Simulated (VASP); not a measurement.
# HC16 (a cell with a defect) in VASP: a series of runs

HC16 (a cell with a defect) is run at these levels: LDA; tasks: single point.

Program: VASP 6.6.1. These are calculated values, not measurements. Logs are shortened: lines on timing, memory, paths and dates and some standing lists are left out, and cuts for length are marked.

### 1 The cell of the first run

The cell holds a defect, 17 atoms: a = 5.049 Å, b = 5.049 Å, c = 5.049 Å, α = 60.00°, β = 60.00°, γ = 60.00°.

### 2 Single point, LDA

INCAR

```
PREC = Accurate
ENCUT = 520
EDIFF = 1E-7
ISMEAR = -1
SIGMA = 0.02
LREAL = Auto
LASPH = True
NELM = 100
ALGO = Normal
ISIF = 2
LWAVE = False
LCHARG = False
GGA = CA
NELECT = 64.0
NBANDS = 46
```

KPOINTS

```
regular mesh
0
Gamma
  3 3 3
```

POSCAR

```
HC16
1.0
    0.0000000000      3.5700000000      3.5700000000
    3.5700000000      0.0000000000      3.5700000000
    3.5700000000      3.5700000000      0.0000000000
C H
16 1
Direct
   -0.0021578431     -0.0047956583     -0.0013544818
    0.1242568627      0.1196809524      0.1217820728
    0.0055633053     -0.0038582633      0.4944100840
    0.1244131653      0.1197717087      0.6245983193
   -0.0085873950      0.4968464986      0.0041000000
    0.1205757703      0.6220712885      0.1237925770
   -0.0082267507      0.4968270308      0.4978623249
    0.0945116246      0.6318340336      0.6318668067
    0.5004354342     -0.0064682073     -0.0004973389
    0.6239684874      0.1193116246      0.1235009804
    0.5004952381     -0.0063481793      0.4967994398
    0.6371081232      0.1065358543      0.6232901961
    0.4948156863      0.4930666667      0.0011187675
    0.6203565826      0.6204689076      0.1225577031
    0.5247156863      0.4934635854      0.4860563025
    0.6206369748      0.6205257703      0.6266565826
    0.3199602241      0.3759593838      0.6500089636
```

Potentials or basis: VASP PAW LDA potentials, release 64 (C, H).

Launch:

```sh
> cat potpaw_LDA.64/C/POTCAR potpaw_LDA.64/H/POTCAR > POTCAR
> mpirun -np 1 vasp_std > vasp.out
```

OUTCAR:

```text
PREC = Accurate
   ENCUT = 520
   EDIFF = 1E-7
   ISMEAR = -1
   LREAL = Auto
   LASPH = True
   NELM = 100
   ISIF = 2
   GGA = CA
   NELECT = 64.0

 ion  position               nearest neighbor table
   1  0.998  0.995  0.999-   6 1.54  10 1.54   2 1.54   4 1.54
   2  0.124  0.120  0.122-   3 1.54   1 1.54   9 1.55   5 1.56
   3  0.006  0.996  0.494-   8 1.51  12 1.52   2 1.54   4 1.54
   4  0.124  0.120  0.625-   3 1.54   1 1.54  11 1.55   7 1.55
   5  0.991  0.497  0.004-  14 1.53   8 1.54   6 1.54   2 1.56
   6  0.121  0.622  0.124-   1 1.54   7 1.54   5 1.54  13 1.54
   7  0.992  0.497  0.498-  16 1.53   8 1.54   6 1.54   4 1.55
   8  0.095  0.632  0.632-  17 1.22   3 1.51   7 1.54   5 1.54  15 1.77
   9  0.500  0.994  1.000-  14 1.54  10 1.54   2 1.55  12 1.55
  10  0.624  0.119  0.124-  11 1.54   9 1.54  13 1.54   1 1.54
  11  0.500  0.994  0.497-  16 1.54  10 1.54   4 1.55  12 1.55
  12  0.637  0.107  0.623-   3 1.52  11 1.55   9 1.55  15 1.60
  13  0.495  0.493  0.001-  10 1.54   6 1.54  14 1.54  16 1.54
  14  0.620  0.620  0.123-  15 1.50   5 1.53   9 1.54  13 1.54
  15  0.525  0.493  0.486-  17 1.17  14 1.50  16 1.50  12 1.60   8 1.77
  16  0.621  0.621  0.627-  15 1.50   7 1.53  11 1.54  13 1.54
  17  0.320  0.376  0.650-  15 1.17   8 1.22

  LATTYP: Found a face centered cubic cell.
 ALAT       =     7.1400000000

  Lattice vectors:

 A1 = (   0.0000000000,   3.5700000000,   3.5700000000)
 A2 = (   3.5700000000,   0.0000000000,   3.5700000000)
 A3 = (   3.5700000000,   3.5700000000,   0.0000000000)

Analysis of symmetry for initial positions (statically):
=====================================================================
 Subroutine PRICEL returns:
 Original cell was already a primitive cell.

 Routine SETGRP: Setting up the symmetry group for a
 face centered cubic supercell.

 Subroutine GETGRP returns: Found  1 space group operations
 (whereof  1 operations were pure point group operations)
 out of a pool of 48 trial point group operations.

The static configuration has the point symmetry C_1 .

Analysis of symmetry for dynamics (positions and initial velocities):
=====================================================================
 Subroutine PRICEL returns:
 Original cell was already a primitive cell.

 Routine SETGRP: Setting up the symmetry group for a
 face centered cubic supercell.

 Subroutine GETGRP returns: Found  1 space group operations
 (whereof  1 operations were pure point group operations)
 out of a pool of 48 trial point group operations.

The dynamic configuration has the point symmetry C_1 .

 Subroutine INISYM returns: Found  1 space group operations
 (whereof  1 operations are pure point group operations),
 and found     1 'primitive' translations

----------------------------------------------------------------------------------------

                                     Primitive cell

  volume of cell :      90.9986

  direct lattice vectors                    reciprocal lattice vectors
     0.000000000  3.570000000  3.570000000    -0.140056022  0.140056022  0.140056022
     3.570000000  0.000000000  3.570000000     0.140056022 -0.140056022  0.140056022
     3.570000000  3.570000000  0.000000000     0.140056022  0.140056022 -0.140056022

  length of vectors
     5.048742418  5.048742418  5.048742418     0.242584147  0.242584147  0.242584147

  position of ions in fractional coordinates (direct lattice)
     0.997842157  0.995204342  0.998645518
     0.124256863  0.119680952  0.121782073
     0.005563305  0.996141737  0.494410084
     0.124413165  0.119771709  0.624598319
     0.991412605  0.496846499  0.004100000
     0.120575770  0.622071289  0.123792577
[... 9 lines left out ...]
     0.620636975  0.620525770  0.626656583
     0.319960224  0.375959384  0.650008964

  ion indices of the primitive-cell ions
   primitive index   ion index
                 1           1
                 2           2
                 3           3
                 4           4
                 5           5
                 6           6
[... 9 lines left out ...]
                16          16
                17          17

----------------------------------------------------------------------------------------

 KPOINTS: regular mesh

Automatic generation of k-mesh.
 Grid dimensions read from file:
 generate k-points for:    3    3    3

 Generating k-lattice:

  Cartesian coordinates                     Fractional coordinates (reciprocal lattice)
    -0.046685341  0.046685341  0.046685341     0.333333333  0.000000000  0.000000000
     0.046685341 -0.046685341  0.046685341     0.000000000  0.333333333  0.000000000
     0.046685341  0.046685341 -0.046685341     0.000000000  0.000000000  0.333333333

  Length of vectors
     0.080861382  0.080861382  0.080861382

  Shift w.r.t. Gamma in fractional coordinates (k-lattice)
     0.000000000  0.000000000  0.000000000

 Subroutine IBZKPT returns following result:
 ===========================================

 Found     14 irreducible k-points:

 Following reciprocal coordinates:
            Coordinates               Weight
  0.000000  0.000000  0.000000      1.000000
  0.333333  0.000000  0.000000      2.000000
  0.000000  0.333333  0.000000      2.000000
  0.000000  0.000000  0.333333      2.000000
  0.333333  0.333333  0.333333      2.000000
  0.333333  0.333333  0.000000      2.000000
  0.000000  0.333333  0.333333      2.000000
  0.333333  0.000000  0.333333      2.000000
 -0.333333  0.333333  0.000000      2.000000
  0.000000 -0.333333  0.333333      2.000000
  0.333333  0.000000 -0.333333      2.000000
  0.333333  0.333333 -0.333333      2.000000
 -0.333333  0.333333 -0.333333      2.000000
  0.333333 -0.333333 -0.333333      2.000000
   k-points           NKPTS =     14   k-points in BZ     NKDIM =     14   number of bands    NBANDS=     46
   number of dos      NEDOS =    301   number of ions     NIONS =     17
   total plane-waves  NPLWV =  64000
   dimension x,y,z NGX =    40 NGY =   40 NGZ =   40
   dimension x,y,z NGXF=    80 NGYF=   80 NGZF=   80
   ions per type =              16   1
   NGX,Y,Z   is equivalent  to a cutoff of  13.17, 13.17, 13.17 a.u.
   NGXF,Y,Z  is equivalent  to a cutoff of  26.34, 26.34, 26.34 a.u.
 SYSTEM =  unknown system
   PREC   = accura    normal or accurate (medium, high low for compatibility)
   ISTART =      0    job   : 0-new  1-cont  2-samecut
   ICHARG =      2    charge: 1-file 2-atom 10-const
   ISPIN  =      1    spin polarized calculation?
   LNONCOLLINEAR =      F non collinear calculations
   LSORBIT =      F    spin-orbit coupling
   LASPH  =      T    aspherical Exc in radial PAW
   ENCUT  =  520.0 eV  38.22 Ry    6.18 a.u.   9.39  9.39  9.39*2*pi/ulx,y,z
   NELM   =    100;   NELMIN=  2; NELMDL= -5     # of ELM steps
   EDIFF  = 0.1E-06   stopping-criterion for ELM
   LREAL  =      T    real-space projection
   EDIFFG = 0.1E-05   stopping-criterion for IOM
   NSW    =      0    number of steps for IOM
   IBRION =     -1    ionic relax: 0-MD 1-quasi-New 2-CG
   NFREE  =      0    steps in history (QN), initial steepest desc. (CG)
   ISIF   =      2    stress and relaxation
   ISYM   =      2    0-nonsym 1-usesym 2-fastsym
   POTIM  = 0.5000    time-step for ionic-motion
   TEBEG  =    0.0;   TEEND  =   0.0 temperature during run
   PSTRESS=    0.0 pullay stress
   NELECT =      64.0000    total number of electrons
   NUPDOWN=      -1.0000    fix difference up-down
   EMIN   =  10.00;   EMAX   =-10.00  energy-range for DOS
   EFERMI =   0.00;   METHOD = LEGACY
   ISMEAR =    -1;   SIGMA  =   0.02  broadening in eV -4-tet -1-fermi 0-gaus
   EFERMI_NEDOS =   21; number of points for ismear=-14 and -15
   IALGO  =     38    algorithm
   IMIX   =      4    mixing-type and parameters
     AMIX     =   0.40;   BMIX     =  1.00
     AMIX_MAG =   1.60;   BMIX_MAG =  1.00
  volume/ion in A,a.u.               =       5.35        36.12
  Fermi-wavevector in a.u.,A,eV,Ry     =   1.455872  2.751200 28.838420  2.119564
  Thomas-Fermi vector in A             =   2.572856
   LORBIT       =      0    0 simple, 1 ext, 2 COOP (PROOUT), +10 PAW based schemes
   GGA     = CA    functional components
   LHFCALC =     F    Hartree Fock is set to
   AEXX    =    0.0000 exact exchange contribution
   IVDW    =     0    specifies the selected vdW correction
   LEPSILON=     F    determine dielectric tensor
   LRPA    =     F    only Hartree local field effects (RPA)
 non-spin polarized calculation
  energy-cutoff  :      520.00
  volume of cell :       91.00
 maximum number of plane-waves:      2453
 NGX is ok and might be reduce to    40

 number of electron      64.0000002 magnetization

 Free energy of the ion-electron system (eV)
  ---------------------------------------------------
  ext. energy  EPLUGINS =         0.00000000
  ---------------------------------------------------
  free energy    TOTEN  =      -172.05158125 eV

  energy without entropy =     -172.05158125  energy(sigma->0) =     -172.05158125

 E-fermi :  10.4084     XC(G=0): -13.4935

 val. band max:        9.9126339731   @ k =   0.0000   0.0000   0.0000
 cond. band min:      12.6139350249   @ k =   0.0000   0.0000   0.0000
 fundamental gap:      2.7013010518
 Fermi energy:        10.4084397437

 k-point     1 :       0.0000    0.0000    0.0000
  band No.  band energies     occupation
      1     -11.8387      2.00000
      2      -6.7725      2.00000
      3      -5.7853      2.00000
      4      -5.7222      2.00000
      5      -5.6516      2.00000
      6      -4.6998      2.00000
[... 36 lines left out ...]
     43      17.7113      0.00000
     44      17.8910      0.00000

 k-point     2 :       0.3333    0.0000    0.0000
  band No.  band energies     occupation
      1     -11.0970      2.00000
      2      -8.8554      2.00000
      3      -6.7032      2.00000
      4      -5.8344      2.00000
      5      -5.7186      2.00000
      6      -5.0042      2.00000
[... 36 lines left out ...]
     43      17.4896      0.00000
     44      18.0154      0.00000

 k-point     3 :       0.0000    0.3333    0.0000
  band No.  band energies     occupation
      1     -11.1201      2.00000
      2      -8.8019      2.00000
      3      -6.5636      2.00000
      4      -5.9886      2.00000
      5      -5.7165      2.00000
      6      -5.0254      2.00000
[... 36 lines left out ...]
     43      17.5743      0.00000
     44      18.0457      0.00000

 k-point     4 :       0.0000    0.0000    0.3333
  band No.  band energies     occupation
      1     -11.1398      2.00000
      2      -8.7537      2.00000
      3      -6.4825      2.00000
      4      -5.9426      2.00000
      5      -5.7711      2.00000
      6      -5.1095      2.00000
[... 412 lines left out ...]
     43      19.0872      0.00000
     44      19.3647      0.00000

 k-point    13 :      -0.3333    0.3333   -0.3333
  band No.  band energies     occupation
      1     -10.1815      2.00000
      2      -8.9584      2.00000
      3      -8.7358      2.00000
      4      -6.8528      2.00000
      5      -6.6158      2.00000
      6      -4.3689      2.00000
[... 36 lines left out ...]
     43      19.0561      0.00000
     44      19.4067      0.00000

 k-point    14 :       0.3333   -0.3333   -0.3333
  band No.  band energies     occupation
      1     -10.1230      2.00000
      2      -9.1205      2.00000
      3      -8.6755      2.00000
      4      -6.8529      2.00000
      5      -6.5548      2.00000
      6      -4.3596      2.00000
[... 36 lines left out ...]
     43      19.1399      0.00000
     44      19.3917      0.00000
 [bands above 44 left out]

------------------------ aborting loop because EDIFF is reached ----------------------------------------

  FORCE on cell =-STRESS in cart. coord.  units (eV):
  Direction    XX          YY          ZZ          XY          YZ          ZX
  --------------------------------------------------------------------------------------
  -------------------------------------------------------------------------------------
  Total      -14.0361281    -14.0324218    -14.5194209     -2.6365044      1.8432199     -1.8350422
  in kB     -247.1287430   -247.0634877   -255.6378948    -46.4199254     32.4528689    -32.3088869
  external PRESSURE =    -249.9433752 kB  Pullay stress =       0.0000000 kB

 VOLUME and BASIS-vectors are now :
 -----------------------------------------------------------------------------
  energy-cutoff  :      520.00
  volume of cell :       91.00
      direct lattice vectors                 reciprocal lattice vectors
     0.000000000  3.570000000  3.570000000    -0.140056022  0.140056022  0.140056022
     3.570000000  0.000000000  3.570000000     0.140056022 -0.140056022  0.140056022
     3.570000000  3.570000000  0.000000000     0.140056022  0.140056022 -0.140056022

 POSITION                                       TOTAL-FORCE (eV/Angst)
 -----------------------------------------------------------------------------------
      7.11804      7.12746      7.11518        -0.001868     -0.001788      0.003063
      0.86202      0.87836      0.87086        -0.002977      0.001060      0.004841
      5.32127      1.78490      3.57609        -0.000719      0.003493      0.016176
      2.65740      2.67397      0.87174         0.002761      0.002022      0.006107
      1.78838      3.55398      5.31308        -0.002259      0.005166     -0.003472
      2.66273      0.87239      2.65125        -0.001190      0.002556      0.000794
[... 9 lines left out ...]
      4.45244      4.45284      4.43095         0.010172      0.003400      0.000439
      3.66271      3.46279      2.48443        -0.005889      0.016977     -0.049296
 -----------------------------------------------------------------------------------
    total drift:                                0.007989      0.004991      0.001581

  FREE ENERGIE OF THE ION-ELECTRON SYSTEM (eV)
  ---------------------------------------------------
  free  energy   TOTEN  =      -172.0515812474 eV

  energy  without entropy=     -172.0515812474  energy(sigma->0) =     -172.05158125
```

It took 73 s on 1 thread of AMD EPYC 9R45 (Zen 5), shared host; peak memory 0.17 GiB.

What came out:

| Item | Value |
| --- | --- |
| Free energy | -172.0516 eV |
| Largest force | 0.052 eV/Å |

Forces on the atoms (eV/Å):
```
C   -0.002 -0.002  0.003
C   -0.003  0.001  0.005
C   -0.001  0.003  0.016
C    0.003  0.002  0.006
C   -0.002  0.005 -0.003
C   -0.001  0.003  0.001
C   -0.012  0.000 -0.005
C    0.012 -0.007  0.022
C    0.000 -0.004 -0.002
C   -0.001  0.002  0.001
C    0.000 -0.005 -0.003
C    0.001  0.003 -0.007
C   -0.001 -0.006  0.000
C   -0.006 -0.013 -0.003
C    0.009 -0.003  0.018
C    0.010  0.003  0.000
H   -0.006  0.017 -0.049
```

Levels at points of the mesh, in eV from the Fermi level:
| k point | band 30 | band 31 | band 32 | band 33 | band 34 | band 35 |
| --- | --- | --- | --- | --- | --- | --- |
| (0.00, 0.00, 0.00) | -0.75 | -0.71 | -0.50 | 2.21 | 2.58 | 3.67 |

Caveat: the k points lie up to 0.51 Å⁻¹ apart; the cell carries a net charge on a neutralising background, which shifts energy and pressure; the cell is charged against a uniform background, so pressure and absolute levels hang on convention.

(Continued in part 2 of 2.)
